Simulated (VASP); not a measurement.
# GaN in VASP: single point with LDA

Aim: the single point of GaN with LDA.

Everything below comes from runs of VASP 6.6.1. Logs are shortened: lines on timing, memory, paths and dates and some standing lists are left out, and cuts for length are marked.

**1. The cell of the first run**

The cell holds a slab with vacuum, 2 atoms: a = 3.275 Å, b = 3.275 Å, c = 28.000 Å, α = 90.00°, β = 90.00°, γ = 120.00°.

**2. Single point, LDA**

Input file INCAR:

```
SYSTEM = GaN
PREC     = Accurate       ! precision mode
ENCUT    = 520            ! plane-wave cutoff, eV
EDIFF    = 1E-6           ! SCF threshold, eV
ISMEAR   = 0              ! smearing method
SIGMA    = 0.1            ! smearing width, eV
LREAL    = .False.        ! projectors in reciprocal space
LASPH    = .True.         ! aspherical terms in the spheres
NELM     = 120            ! most SCF steps
ALGO     = Normal         ! electronic algorithm
ISIF     = 2              ! what is computed and relaxed
LWAVE    = .False.        ! write WAVECAR
LCHARG   = .True.         ! write CHGCAR
LDIPOL   = .True.       
IDIPOL   = 3            
DIPOL    = 0.5 0.5 0.500
LELF     = .True.         ! ELF
LVHAR    = .True.       
LVACPOTAV= .True.       
NBANDS   = 16             ! bands
GGA_COMPAT= .False.      
NELMDL   = -8
```

Input file KPOINTS:

```
regular mesh
0
Gamma
  9 9 1
  0 0 0
```

Input file POSCAR:

```
GaN
1.0
    3.2753186105      0.0000000000      0.0000000000
   -1.6376593052      2.8365091221      0.0000000000
    0.0000000000      0.0000000000     28.0000000000
Ga N
1 1
Direct
    0.3333333333      0.6666666667      0.5068928571
    0.6666666667      0.3333333333      0.4931071429
```

Potentials or basis: VASP PAW LDA potentials, release 64 (Ga_d, N).

The run is started by

```
$ cat potpaw_LDA.64/Ga_d/POTCAR potpaw_LDA.64/N/POTCAR > POTCAR
$ mpirun -np 1 vasp_std > vasp.out
```

OUTCAR:

```text
SYSTEM = GaN
   PREC = Accurate
   ENCUT = 520
   EDIFF = 1E-6
   ISMEAR = 0
   LREAL = .False.
   LASPH = .True.
   NELM = 120
   ISIF = 2
   NELMDL = -8

 ion  position               nearest neighbor table
   1  0.333  0.667  0.507-   2 1.93   2 1.93   2 1.93
   2  0.667  0.333  0.493-   1 1.93   1 1.93   1 1.93

  LATTYP: Found a hexagonal cell.
 ALAT       =     3.2753186105
 C/A-ratio  =     8.5487866464

  Lattice vectors:

 A1 = (   3.2753186105,   0.0000000000,   0.0000000000)
 A2 = (  -1.6376593052,   2.8365091221,   0.0000000000)
 A3 = (   0.0000000000,   0.0000000000,  28.0000000000)

Analysis of symmetry for initial positions (statically):
=====================================================================
 Subroutine PRICEL returns:
 Original cell was already a primitive cell.

 Routine SETGRP: Setting up the symmetry group for a
 hexagonal supercell.

 Subroutine GETGRP returns: Found  6 space group operations
 (whereof  6 operations were pure point group operations)
 out of a pool of 24 trial point group operations.

The static configuration has the point symmetry C_3v.

Analysis of symmetry for dynamics (positions and initial velocities):
=====================================================================
 Subroutine PRICEL returns:
 Original cell was already a primitive cell.

 Routine SETGRP: Setting up the symmetry group for a
 hexagonal supercell.

 Subroutine GETGRP returns: Found  6 space group operations
 (whereof  6 operations were pure point group operations)
 out of a pool of 24 trial point group operations.

The dynamic configuration has the point symmetry C_3v.

 Subroutine INISYM returns: Found  6 space group operations
 (whereof  6 operations are pure point group operations),
 and found     1 'primitive' translations

----------------------------------------------------------------------------------------

                                     Primitive cell

  volume of cell :     260.1332

  direct lattice vectors                    reciprocal lattice vectors
     3.275318610  0.000000000  0.000000000     0.305313809  0.176273010  0.000000000
    -1.637659305  2.836509122  0.000000000     0.000000000  0.352546019  0.000000000
     0.000000000  0.000000000 28.000000000     0.000000000  0.000000000  0.035714286

  length of vectors
[... 69 lines left out ...]
   EDIFF  = 0.1E-05   stopping-criterion for ELM
   LREAL  =      F    real-space projection
   EDIFFG = 0.1E-04   stopping-criterion for IOM
   NSW    =      0    number of steps for IOM
   IBRION =     -1    ionic relax: 0-MD 1-quasi-New 2-CG
   NFREE  =      0    steps in history (QN), initial steepest desc. (CG)
   ISIF   =      2    stress and relaxation
   ISYM   =      2    0-nonsym 1-usesym 2-fastsym
   POTIM  = 0.5000    time-step for ionic-motion
   TEBEG  =    0.0;   TEEND  =   0.0 temperature during run
   PSTRESS=    0.0 pullay stress
   NELECT =      18.0000    total number of electrons
   NUPDOWN=      -1.0000    fix difference up-down
   EMIN   =  10.00;   EMAX   =-10.00  energy-range for DOS
   EFERMI =   0.00;   METHOD = LEGACY
   ISMEAR =     0;   SIGMA  =   0.10  broadening in eV -4-tet -1-fermi 0-gaus
   EFERMI_NEDOS =   21; number of points for ismear=-14 and -15
   IALGO  =     38    algorithm
   IMIX   =      4    mixing-type and parameters
     AMIX     =   0.40;   BMIX     =  1.00
     AMIX_MAG =   1.60;   BMIX_MAG =  1.00
  volume/ion in A,a.u.               =     130.07       877.73
  Fermi-wavevector in a.u.,A,eV,Ry     =   0.672100  1.270084  6.145998  0.451718
  Thomas-Fermi vector in A             =   1.748118
   LORBIT       =      0    0 simple, 1 ext, 2 COOP (PROOUT), +10 PAW based schemes
   GGA     = CA    functional components
   LHFCALC =     F    Hartree Fock is set to
   AEXX    =    0.0000 exact exchange contribution
   IVDW    =     0    specifies the selected vdW correction
   LEPSILON=     F    determine dielectric tensor
   LRPA    =     F    only Hartree local field effects (RPA)
 non-spin polarized calculation
 Gauss-broadening in eV      SIGMA  =   0.10
  energy-cutoff  :      520.00
  volume of cell :      260.13
 maximum number of plane-waves:      7074
   NGX = 13   NGY = 13   NGZ =105

 number of electron      18.0000009 magnetization

 dipolmoment           0.000000      0.000000     -0.101990 electrons x Angstroem

 Free energy of the ion-electron system (eV)
  ---------------------------------------------------
  ext. energy  EPLUGINS =         0.00000000
  ---------------------------------------------------
  free energy    TOTEN  =       -12.45199708 eV

  energy without entropy =      -12.45199708  energy(sigma->0) =      -12.45199708

 E-fermi :  -4.4937     XC(G=0):  -1.6441

 val. band max:       -4.9822726797   @ k =   0.3333   0.3333   0.0000
 cond. band min:      -3.2470583247   @ k =   0.0000   0.0000   0.0000
 fundamental gap:      1.7352143550
 Fermi energy:        -4.4936512819

 k-point     1 :       0.0000    0.0000    0.0000
  band No.  band energies     occupation
      1     -19.5942      2.00000
      2     -18.3990      2.00000
      3     -18.3990      2.00000
      4     -18.2397      2.00000
      5     -18.2397      2.00000
      6     -17.5241      2.00000
[... 205 lines left out ...]
      3     -18.3381      2.00000
      4     -18.3000      2.00000
      5     -18.1594      2.00000
      6     -15.8353      2.00000
[... 8 lines left out ...]
     15       5.8352      0.00000
     16       6.0845      0.00000

------------------------ aborting loop because EDIFF is reached ----------------------------------------

  FORCE on cell =-STRESS in cart. coord.  units (eV):
  Direction    XX          YY          ZZ          XY          YZ          ZX
  --------------------------------------------------------------------------------------
  -------------------------------------------------------------------------------------
  Total       -3.8920095     -3.8920095     -0.7328818     -0.0000000      0.0000000      0.0000000
  in kB      -23.9711410    -23.9711410     -4.5138666     -0.0000000      0.0000000      0.0000000
  external PRESSURE =     -17.4853829 kB  Pullay stress =       0.0000000 kB

 VOLUME and BASIS-vectors are now :
 -----------------------------------------------------------------------------
  energy-cutoff  :      520.00
  volume of cell :      260.13
      direct lattice vectors                 reciprocal lattice vectors
     3.275318610  0.000000000  0.000000000     0.305313809  0.176273010  0.000000000
    -1.637659305  2.836509122  0.000000000     0.000000000  0.352546019  0.000000000
     0.000000000  0.000000000 28.000000000     0.000000000  0.000000000  0.035714286

 POSITION                                       TOTAL-FORCE (eV/Angst)
 -----------------------------------------------------------------------------------
     -0.00000      1.89101     14.19300        -0.000000     -0.000000     -1.875883
      1.63766      0.94550     13.80700         0.000000      0.000000      1.875883
 -----------------------------------------------------------------------------------
    total drift:                               -0.000000     -0.000001      0.000879

  FREE ENERGIE OF THE ION-ELECTRON SYSTEM (eV)
  ---------------------------------------------------
  free  energy   TOTEN  =       -12.4519970849 eV

  energy  without entropy=      -12.4519970849  energy(sigma->0) =      -12.45199708

 vacuum level on the upper side and lower side of the slab        -0.059         1.928
```

OSZICAR:

```text
N       E                     dE             d eps       ncg     rms          rms(c)
DAV:   1     0.106104731686E+03    0.10610E+03   -0.74612E+03   440   0.866E+02
DAV:   2     0.392001423870E+01   -0.10218E+03   -0.94492E+02   504   0.195E+02
DAV:   3    -0.144818782902E+02   -0.18402E+02   -0.18172E+02   480   0.790E+01
[... 20 lines left out ...]
DAV:  24    -0.124519871082E+02   -0.38325E-05   -0.55243E-07   424   0.596E-03    0.263E-03
DAV:  25    -0.124519939602E+02   -0.68520E-05   -0.42868E-07   368   0.453E-03    0.413E-04
DAV:  26    -0.124519959146E+02   -0.19544E-05   -0.11468E-07   400   0.313E-03    0.561E-04
DAV:  27    -0.124519969809E+02   -0.10663E-05   -0.29375E-08   360   0.178E-03    0.191E-04
DAV:  28    -0.124519970849E+02   -0.10399E-06   -0.14284E-08   432   0.144E-03
   1 F= -.12451997E+02 E0= -.12451997E+02  d E =-.595870E-13
```

Wall time 1.8 min (1 thread of Intel Xeon 8481C, shared host); peak memory 0.28 GiB.

Results:

```
Free energy            : -12.4520 eV
Largest force          : 1.876 eV/Å
Band gap on the k mesh : 1.74 eV (least direct gap 1.90 eV)
```

Forces in eV/Å, atoms in the order of the input:
```
Ga   0.000  0.000 -1.876
N    0.000  0.000  1.876
```

Levels at points of the mesh, in eV from the valence-band top:
| k point | band 6 | band 7 | band 8 | band 9 | band 10 | band 11 | band 12 | band 13 |
| --- | --- | --- | --- | --- | --- | --- | --- | --- |
| (0.00, 0.00, 0.00) | -12.54 | -2.61 | -0.17 | -0.17 | 1.74 | 4.40 | 5.14 | 5.81 |
